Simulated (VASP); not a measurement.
## AlN: relaxation of cell and atoms with LDA

The system is AlN.

```xyz
4
Lattice="3.1286 0.0000 0.0000 -1.5643 2.7094 0.0000 0.0000 0.0000 5.0170" Properties=species:S:1:pos:R:3 pbc="T T T"
Al    1.5643    0.9031    2.5049
Al    0.0000    1.8063    5.0134
N     1.5643    0.9031    4.4185
N     0.0000    1.8063    1.9100
```

| Item | Value |
| --- | --- |
| Program | VASP 6.6.1 |
| Task | relaxation of cell and atoms |
| Functional | LDA |
| Potentials or basis | VASP PAW LDA potentials, release 64 (Al, N) |
| Cutoff | 600 eV |
| k mesh | 6 × 6 × 4 |
| Occupations | gaussian, width 0.02 eV |
| Spin | no spin polarisation |
| Dipole correction | no |
| Further INCAR settings | ALGO = Normal; EDIFF = 1e-07; IBRION = 2; EDIFFG = -0.002; NSW = 100; ISIF = 3 |

| Quantity | Value |
| --- | --- |
| Relaxed volume | 10.24 Å³/atom |
| Relaxed cell | a = 3.091 Å, b = 3.091 Å, c = 4.947 Å, α = 90.00°, β = 90.00°, γ = 120.00° |
| Space group after relaxing (to 0.1 Å) | P6_3mc (No. 186) |
| Energy gained by relaxing | 9.5 meV/atom |
| Ionic steps | 8 |
| Pressure after relaxing | 0.0 GPa |
| Band gap on the k mesh | 4.40 eV |

The path:
| step | energy change (eV) | largest force (eV/Å) | pressure (GPa) | volume (Å³) |
| --- | --- | --- | --- | --- |
| 1 | 0.0000 | 0.0022 | -7.44 | 42.53 |
| 2 | -0.0050 | 0.0251 | 7.79 | 39.56 |
| 3 | -0.0379 | 0.0118 | -0.04 | 40.96 |
| 4 | -0.0379 | 0.0120 | 0.11 | 40.92 |
| 5 | -0.0380 | 0.0153 | 0.12 | 40.92 |
| 6 | -0.0380 | 0.0172 | 0.12 | 40.92 |
| 7 | -0.0380 | 0.0095 | -0.12 | 40.96 |
| 8 | -0.0380 | 0.0015 | -0.02 | 40.94 |

Final structure:
```
Al N
1.0
     3.09132    0.00000    0.00000
    -1.54566    2.67716    0.00000
     0.00000    0.00000    4.94740
Al N
2 2
Direct
  0.66667 0.33333 0.49901
  0.33333 0.66667 0.99901
  0.66667 0.33333 0.88099
  0.33333 0.66667 0.38099
```

Levels at points of the mesh, in eV from the valence-band top:
| k point | band 4 | band 5 | band 6 | band 7 | band 8 | band 9 | band 10 | band 11 | band 12 |
| --- | --- | --- | --- | --- | --- | --- | --- | --- | --- |
| (0.00, 0.00, 0.00) | -0.89 | -0.89 | -0.23 | -0.23 | 0.00 | 4.40 | 6.71 | 10.64 | 11.08 |
| (0.50, 0.00, 0.00) | -4.25 | -3.43 | -2.15 | -1.84 | -0.71 | 5.72 | 5.72 | 8.25 | 10.27 |
| (0.00, 0.00, 0.50) | -3.37 | -0.57 | -0.57 | -0.57 | -0.57 | 6.58 | 6.58 | 10.30 | 10.30 |
| (0.50, 0.00, 0.50) | -5.74 | -1.51 | -1.51 | -1.40 | -1.40 | 5.25 | 5.25 | 9.19 | 9.19 |

It took 56 s on 1 thread of Intel Xeon 8481C (shared host), peak memory 0.16 GiB.
